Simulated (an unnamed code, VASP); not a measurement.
**Two plane-wave programs on AlN**

```
Al N
1.0
     2.98809    0.00000    0.00000
    -1.49405    2.45332    0.00000
     0.00000    0.00000    4.84101
Al N
2 2
Direct
  0.00000 0.00000 0.00000
  0.00000 0.00000 0.50000
  0.32871 0.65742 0.25000
  0.67129 0.34258 0.75000
```

Change from the starting cell: uniaxial_x strain +5.5%.

Alike in both runs: task single point; functional HSE06; k mesh 9 × 9 × 4; no spin polarisation.

|  | VASP | unnamed code |
| --- | --- | --- |
| version | VASP 6.6.1 | unnamed code |
| potentials or method | VASP PAW PBE potentials, release 64 (Al, N) | plane waves, PAW |
| plane-wave cutoff (eV) | 520 | 420 |
| occupations | gaussian, width 0.01 eV | fixed |
| valence electrons in the cell | 16 | 16 |

The unnamed code gave:

* gap on the k mesh at the Fermi level (eV): 5.92
* pressure (GPa): -12.7
* traceless stress, the component that is largest in VASP (GPa): -16.31
* rms of the force components (eV/Å): 0.003

What did VASP give for the same quantities?

gap on the k mesh at the Fermi level (eV): 5.92; pressure (GPa): -12.7; traceless stress, the component that is largest in VASP (GPa): -16.16; rms of the force components (eV/Å): 0.002.

Atom by atom the forces differ by 0.001 eV/Å (rms over components). The unnamed code's warnings: stress exchange threshold loose, stress scf threshold loose.

How long it took:

- unnamed code: 63 s of wall time on 4 threads (processor not recorded), started by `dft run input.yaml --threads 4 --pin off --max-ram 3686MiB --backend cpu --events-out ev --progress --plain --runs-dir out`.

Each run was timed once on a shared host, so it is rough. A run may also have computed things that aren't shown. The unnamed code was a development build. These times show the scale of the cost.
